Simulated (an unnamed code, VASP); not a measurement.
## One calculation of Rh, two programs

Contents of INCAR:

```
SYSTEM = Rh
PREC = Accurate
ENCUT = 520
EDIFF = 1E-7
ISMEAR = 0
SIGMA = 0.15
LREAL = .FALSE.
LASPH = .TRUE.
NELM = 100
ALGO = Fast
ISIF = 2
LWAVE = .FALSE.
LCHARG = .FALSE.
GGA = PS
NBANDS = 22
```

The input KPOINTS:

```
regular mesh
0
G
  18 18 12
  0 0 0
```

Contents of POSCAR:

```
Rh
1.0
    2.6900143566      0.0000000000      0.0000000000
   -1.3450071783      2.3296207694      0.0000000000
    0.0000000000      0.0000000000      4.4949163350
Rh
2
Direct
    0.6666666667      0.3333333333      0.7500000000
    0.3333333333      0.6666666667      0.2500000000
```

Input for the unnamed code:

```yaml
crystal:
  lattice:
    - [2.6900143566, 0.0, 0.0]
    - [-1.3450071783, 2.3296207694, 0.0]
    - [0.0, 0.0, 4.494916335]
  atoms:
    - { symbol: Rh, position: [0.6666666667, 0.3333333333, 0.75] }
    - { symbol: Rh, position: [0.3333333333, 0.6666666667, 0.25] }
basis:
  ecutwfc: 420
kpoints:
  mp_grid: { grid: [18, 18, 12] }
hamiltonian:
  xc: pbesol
scf:
  occupations: { method: gaussian, width: 0.15 }
output:
  forces: true
  stress: true
  eigenvalues: true
```

Change from the starting cell: strain -0.015 along x and y, +0.015 along z, atoms carried along.

Alike in both runs: task single point; functional PBEsol; k mesh 18 × 18 × 12; occupations gaussian, width 0.15 eV; no spin polarisation.

```csv
,VASP,unnamed code
version,VASP 6.6.1,unnamed code
potentials or method,"VASP PAW PBE potentials, release 64 (Rh_pv)","scalar-relativistic, plane waves, PAW"
plane-wave cutoff (eV),520,420
valence electrons in the cell,30,34
```

```csv
,VASP,unnamed code,unnamed code less VASP
gap on the k mesh at the Fermi level (eV),none,none,-
pressure (GPa),-10.0,-9.9,+0.05
"traceless stress, the component that is largest in VASP (GPa)",-5.91,-5.91,+0.007
```

VASP's potentials were made for PBE, not for PBEsol. A gap of «none» marks a metal or a gap that the smearing closes. The functional is the same, so the differences come from potentials, cutoffs and numerics. VASP's potentials hold 30 valence electrons a cell and the unnamed code's 34, so a difference there can come from the potentials and not from the codes.

Time and hardware:

- unnamed code: 4.2 s of wall time on 1 thread of an AMD EPYC 7R43 (Zen 3), started by `dft run input.yaml --threads 1 --pin off --max-ram 2560MiB --backend cpu --events-out ev --progress --plain --runs-dir out`.

Each time is that of a single run on a host shared with other jobs, which can slow it. A time includes anything else that the run computed. The unnamed code was a development build.
